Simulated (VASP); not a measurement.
Input of a VASP 6.6.1 run:

The input INCAR:

```
PREC     = Accurate       # precision mode
ENCUT    = 750            # plane-wave cutoff, eV
EDIFF    = 1E-6           # SCF threshold, eV
ISMEAR   = 0              # smearing method
SIGMA    = 0.15           # smearing width, eV
LREAL    = False          # projectors in reciprocal space
LASPH    = True           # aspherical terms in the spheres
NELM     = 200            # most SCF steps
ALGO     = Normal         # electronic algorithm
ISIF     = 2              # what is computed and relaxed
LWAVE    = False          # write WAVECAR
LCHARG   = True           # write CHGCAR
ISPIN    = 2              # spin polarisation
MAGMOM   = 0 0 0 1 0 0 0  # initial moments
LORBIT   = 11             # projections on sites
LMAXMIX  = 4              # l up to which the mixer works
GGA      = PE             # functional
LELF     = True           # ELF
LVHAR    = True         
NBANDS   = 32             # bands
GGA_COMPAT= False
```

KPOINTS

```
regular mesh
0
Gamma
  3 3 3
```

File POSCAR:

```
Li3TiO3
1.0
    4.0478927430      0.0000000000      0.0000000000
    0.0000000000      4.0478927430      0.0000000000
    0.0000000000      0.0000000000      4.0478927430
Li Ti O
3 1 3
Direct
    0.5000000000      0.0000000000      0.5000000000
    0.5000000000      0.5000000000      0.0000000000
    0.0000000000      0.5000000000      0.5000000000
    0.0000000000      0.0000000000      0.0000000000
    0.5000000000      0.0000000000      0.0000000000
    0.0000000000      0.5000000000      0.0000000000
    0.0000000000      0.0000000000      0.5000000000
```

Potentials or basis: VASP PAW PBE potentials, release 64 (Li_sv, Ti_sv, O).

The run is started by

```bash
$ cat potpaw_PBE.64/Li_sv/POTCAR potpaw_PBE.64/Ti_sv/POTCAR potpaw_PBE.64/O/POTCAR > POTCAR
$ mpirun -np 1 vasp_std > vasp.out
```

Question: Estimate the net moment.

Answer: -0.33 μB per cell.

Question: What does it give for the pressure?

Answer: 0.1 GPa.

Caveat: the k points lie up to 0.52 Å⁻¹ apart; a moment this small can come from the mesh or the smearing.

Cost: the PBE single point behind this (7 atoms in its input) needed 46 s (wall time) on one MPI rank of Intel Xeon 8481C. The host was shared with other jobs, which can slow a run.
